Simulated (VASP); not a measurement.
Here is a VASP 6.6.1 calculation.

File INCAR:

```
SYSTEM = SiC3
PREC = Accurate ; ENCUT = 520
EDIFF = 1E-6 ; ISMEAR = 0
SIGMA = 0.1 ; LREAL = .FALSE.
LASPH = .TRUE. ; NELM = 100
ALGO = Normal ; ISIF = 2
LWAVE = .FALSE. ; LCHARG = .TRUE.
GGA = PE ; LELF = .TRUE.
LVHAR = .TRUE. ; NBANDS = 26
```

Contents of KPOINTS:

```
Automatic mesh
0
G
  3 3 3
  0 0 0
```

File POSCAR:

```
SiC3
1.0
    2.8083477973      1.6248925158      3.3203284131
   -2.8227223628      1.6260414258      3.3321023109
   -0.0061987077     -3.2516066952      3.3264644086
Si C
2 6
Direct
    0.6235442678      0.6237312807      0.6235850529
    0.3764255112      0.3762544801      0.3763994142
    0.7092065845      0.1461088118      0.1465394938
    0.8539090334      0.2910229269      0.8544604833
    0.1460983752      0.7089733396      0.1455543059
    0.2908116037      0.8539112579      0.8534546838
    0.1457849153      0.1460858878      0.7090132758
    0.8542197088      0.8539120149      0.2909932903
```

Potentials or basis: VASP PAW PBE potentials, release 64 (Si, C).

The run is started by

```bash
$ cat potpaw_PBE.64/Si/POTCAR potpaw_PBE.64/C/POTCAR > POTCAR
$ mpirun -np 1 vasp_std > vasp.out
```

Problem. Predict the largest force.

Solution. 0.066 eV/Å.

Problem. Predict the pressure.

Solution. 0.0 GPa.

Problem. What does it give for the band gap on the k mesh?

Solution. 1.48 eV (least direct gap 2.12 eV).

Forces in eV/Å, atoms in the order of the input:
```
Si   0.002 -0.001 -0.006
Si   0.000  0.001  0.007
C   -0.047 -0.032 -0.009
C   -0.051  0.042  0.005
C    0.048 -0.038 -0.005
C    0.048  0.027  0.008
C    0.007  0.060  0.000
C   -0.008 -0.060  0.000
```

Caveat: the k points lie up to 0.48 Å⁻¹ apart. A k mesh can miss the band edges.

Time and hardware: the PBE single point behind this (8 atoms in its input) took 43 s (wall time) on one MPI rank of Intel Xeon 6975P-C (Granite Rapids). The host was shared with other jobs, which can slow a run.
